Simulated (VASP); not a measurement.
Runs of VASP 6.6.1 on Se. The structure is that of space group Fd-3m (No. 227), or close to it. The cells are those of the table. This isn't the form of Se at room conditions, which is trigonal, of chains.

```tsv
cell	k mesh	gap on the mesh (eV)	pressure (GPa)
a = 4.619 Å, angles 60.0°, 2 atoms	10 × 10 × 10	none	-3.8
a = 4.448 Å, angles 60.0°, 2 atoms	9 × 9 × 9	none	0.0
a = 4.326 Å, angles 60.0°, 2 atoms	10 × 10 × 10	none	(a)
a = 4.448 Å, angles 60.0°, 2 atoms	10 × 10 × 10	none	-0.1
a = 4.506 Å, angles 60.0°, 2 atoms	10 × 10 × 10	none	-1.6
a = 4.448 Å, angles 60.0°, 2 atoms	14 × 14 × 14	none	-0.1
a = 4.388 Å, angles 60.0°, 2 atoms	10 × 10 × 10	none	(b)
a = 4.262 Å, angles 60.0°, 2 atoms	10 × 10 × 10	none	6.9
```

Alike in all rows: task single point; level r2SCAN; potentials or basis VASP PAW PBE potentials, release 64 (Se); no spin polarisation; cutoff (eV) 520; smearing fermi-dirac 0.1 eV.

**Question.** Fill in the values left out.

**Answer.** (a) 4.1; (b) 1.8.

Caveats: the PAW data sets were made with another functional, which shifts forces and pressure a little; the cell stands under pressure (at least some runs); the cell stands under tension (at least some runs).

A k mesh can miss the band edges, and the runs leave out spin-orbit coupling on Se.

A gap of «none» marks levels without a gap at the run's occupations.

Cost: 8 timed runs behind this (r2SCAN single point; inputs of 2 atoms) took 33 s to 1.7 min of wall time each (median 47 s), on one MPI rank of Intel Xeon 6975P-C (Granite Rapids). Launch command: `mpirun -np 1 vasp_std > vasp.out`. The hosts were shared with other jobs, which can slow a run.
